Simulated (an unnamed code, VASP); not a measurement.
## Two plane-wave programs on SbAu2

```
CELL_PARAMETERS angstrom
4.87421 0.00000 0.00000
-2.43711 4.22119 0.00000
0.00000 0.00000 3.07696
ATOMIC_POSITIONS crystal
Sb 0.00000 0.00000 0.00000
Au 0.33333 0.66667 0.50000
Au 0.66667 0.33333 0.50000
```

Alike in both runs: functional PBE; k mesh 6 × 6 × 6; occupations gaussian, width 0.1 eV; no spin polarisation.

The unnamed code relaxed the structure, and its values are those at the end. VASP's run is a single point on that final structure, the one shown.

|  | VASP | unnamed code |
| --- | --- | --- |
| version | VASP 6.6.1 | unnamed code |
| potentials or method | VASP PAW PBE potentials, release 64 (Sb, Au) | scalar-relativistic, plane waves, PAW |
| plane-wave cutoff (eV) | 520 | 420 |
| valence electrons in the cell | 27 | 53 |

The unnamed code gave:

```
gap on the k mesh at the Fermi level (eV) : none
pressure (GPa)                            : 0.0
```

**Question.** Which values does VASP return?

**Answer.** gap on the k mesh at the Fermi level (eV): none; pressure (GPa): -0.3.

A gap of «none» marks a metal or a gap that the smearing closes. The functional is the same, so the differences come from potentials, cutoffs and numerics. VASP's potentials hold 27 valence electrons a cell and the unnamed code's 53, so a difference there can come from the potentials and not from the codes.

Spin-orbit coupling is off throughout.

How long it took:

- unnamed code: 13 s of wall time on 1 thread of an Arm Neoverse V2, started by `dft run input.yaml --threads 1 --pin off --max-ram 2560MiB --backend cpu --events-out ev --progress --plain --runs-dir out`.

Each time is that of a single run on a shared host, so it is rough. The unnamed code's time covers its whole relaxation, of 5 steps. The unnamed code was a development build. These times show the scale of the cost.
